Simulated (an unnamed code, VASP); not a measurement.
One calculation of TiO2, two programs

```
CELL_PARAMETERS angstrom
-1.89210 1.89210 4.75730
1.89210 -1.89210 4.75730
1.89210 1.89210 -4.75730
ATOMIC_POSITIONS crystal
Ti 0.00000 0.00000 0.00000
Ti 0.75000 0.25000 0.50000
O 0.20879 0.20879 0.00000
O 0.95879 0.45879 0.50000
O 0.54121 0.04121 0.50000
O 0.79121 0.79121 0.00000
```

Alike in both runs: functional PBE; k mesh 10 × 10 × 10; occupations gaussian, width 0.02 eV; no spin polarisation.

The unnamed code relaxed the structure, and its values are those at the end. VASP's run is a single point on that final structure, the one shown.

|  | VASP | unnamed code |
| --- | --- | --- |
| version | VASP 6.6.1 | unnamed code |
| potentials or method | VASP PAW PBE potentials, release 64 (Ti_sv, O) | scalar-relativistic, plane waves, PAW |
| plane-wave cutoff (eV) | 600 | 420 |
| valence electrons in the cell | 48 | 48 |

|  | VASP | unnamed code | unnamed code less VASP |
| --- | --- | --- | --- |
| gap on the k mesh at the Fermi level (eV) | 2.09 | 2.11 | +0.024 |
| least direct gap on the mesh (eV) | 2.44 | 2.46 | +0.021 |
| pressure (GPa) | 5.3 | 4.8 | -0.49 |
| rms of the force components (eV/Å) | 0.010 | 0.001 | -0.0096 |

With one functional, cell and mesh, what is left measures potentials, basis and numerics. The unnamed code's warnings: stress scf threshold loose.

Run times:

- unnamed code: 46 s of wall time on 2 threads of an AMD EPYC 7R43 (Zen 3), started by `dft run input.yaml --threads 2 --pin off --max-ram 5120MiB --backend cpu --events-out ev --progress --plain --runs-dir out`.

Each run was timed once on a host shared with other jobs, which can slow it. The unnamed code's time covers its whole relaxation, of 4 steps. The unnamed code was a development build. These times show the scale of the cost.
